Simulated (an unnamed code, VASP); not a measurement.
**Co in VASP and in the unnamed code**

File INCAR:

```
SYSTEM = Co
PREC = Accurate
ENCUT = 520
EDIFF = 1E-6
ISMEAR = 0
SIGMA = 0.6
LREAL = .False.
LASPH = .True.
NELM = 150
ALGO = Normal
ISIF = 2
LWAVE = .False.
LCHARG = .False.
ISPIN = 2
MAGMOM = 1.558 1.558
LORBIT = 11
LMAXMIX = 4
GGA = CA
NBANDS = 20
```

Contents of KPOINTS:

```
regular mesh
0
Gamma
  15 15 8
  0 0 0
```

Contents of POSCAR:

```
Co
1.0
    2.4273810165      0.0000000000      0.0000000000
   -1.2136905082      2.1021736250      0.0000000000
    0.0000000000      0.0000000000      3.9230481332
Co
2
Direct
    0.3333333333      0.6666666667      0.2500000000
    0.6666666667      0.3333333333      0.7500000000
```

Input for the unnamed code:

```yaml
crystal:
  lattice:
    - [2.4273810165, 0.0, 0.0]
    - [-1.2136905082, 2.102173625, 0.0]
    - [0.0, 0.0, 3.9230481332]
  atoms:
    - { symbol: Co, position: [0.3333333333, 0.6666666667, 0.25], spin: 1.558 }
    - { symbol: Co, position: [0.6666666667, 0.3333333333, 0.75], spin: 1.558 }
hamiltonian:
  xc: lda
  pseudopotentials:
    kind: paw
    paw:
      Co: "pseudopotentials/Co.paw"
basis:
  ecutwfc: 420
  fft_grid_basis: typed
kpoints:
  mp_grid: { grid: [15, 15, 8], shift: [0, 0, 0] }
magnetization:
  spin_polarized: true
scf:
  occupations: { method: gaussian, width: 0.6 }
  lower_state_search: "off"
output:
  stress: true
  write_density: true
  write_potential: true
  elf: true
  volumetric_format: npy
```

Alike in both runs: task single point; functional LDA; k mesh 15 × 15 × 8; occupations gaussian, width 0.6 eV; collinear spin.

```csv
,VASP,unnamed code
version,VASP 6.6.1,unnamed code
potentials or method,"VASP PAW LDA potentials, release 64 (Co), cutoff 520 eV","plane waves (420 eV) with PAW, scalar-relativistic"
valence electrons in the cell,18,34
```

```csv
,VASP,unnamed code,unnamed code less VASP
pressure (GPa),-5.2,-3.1,+2.16
"traceless stress, the component that is largest in VASP (GPa)",-0.80,-0.53,+0.275
net moment per atom (μB),0.93,1.10,+0.169
size of the moment on the site where the two differ most (μB),0.93,1.13,+0.206
```

The net moments are unlike, so the other rows may belong to different states. LDA's correlation is that of Perdew and Zunger in VASP and of Perdew and Wang (1992) in the unnamed code. Site moments also hang on the region over which each program counts them. VASP's potentials hold 18 valence electrons a cell and the unnamed code's 34, so a difference there can come from the potentials and not from the codes.

Time and hardware:

|  | VASP | unnamed code |
| --- | --- | --- |
| wall time | not given | 8 s |
| run on | 1 core | 2 threads |
| processor | Intel Xeon 6975P-C | Arm Neoverse V1 |
| launch command | `mpirun -np 1 vasp_std > vasp.out` | `dft run input.yaml --threads 2 --pin off --max-ram 5120MiB --backend cpu --events-out ev --progress --plain --runs-dir out` |

Each run was timed once on a host shared with other jobs, which can slow it. A run may also have computed things that aren't shown. The unnamed code was a development build.
